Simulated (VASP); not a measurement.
Here is a VASP 6.6.1 calculation.

The input INCAR:

```
ALGO = Normal
EDIFF = 1E-6
ENCUT = 500
GGA = PE
GGA_COMPAT = F
ISIF = 2
ISMEAR = 0
ISYM = 0
LASPH = T
LCHARG = T
LELF = T
LREAL = F
LVHAR = T
LWAVE = F
NBANDS = 11
NELM = 120
PREC = Accurate
SIGMA = 0.02
```

File KPOINTS:

```
k-points
0
Gamma
  9 9 8
```

POSCAR

```
AlP
1.0
    3.8926748886      0.0000000000      0.0000000000
   -1.9463374443      3.3711553422      0.0000000000
    1.9463374443     -1.1237184474      3.1805503815
Al P
1 1
Direct
    0.0000000000      0.0000000000      0.0000000000
    0.7500000000      0.2500000000      0.7500000000
```

Potentials or basis: VASP PAW PBE potentials, release 64 (Al, P).

The run is started by

```sh
$ cat potpaw_PBE.64/Al/POTCAR potpaw_PBE.64/P/POTCAR > POTCAR
$ mpirun -np 1 vasp_std > vasp.out
```

Q: Predict the largest force.

A: 0.006 eV/Å.

Q: Estimate the pressure.

A: 0.0 GPa.

Q: What does it give for the band gap on the k mesh?

A: 1.70 eV (least direct gap 3.09 eV).

Stress tensor (GPa, compression positive):
```
 0.01  0.00  0.01
 0.00  0.01  0.00
 0.01  0.00 -0.10
```

A k mesh can miss the band edges.

The PBE single point behind this (2 atoms in its input) took 1.8 min of wall time on one MPI rank of Intel Xeon Platinum 8259CL (Skylake/Cascade Lake). The host was shared with other jobs, which can slow a run.
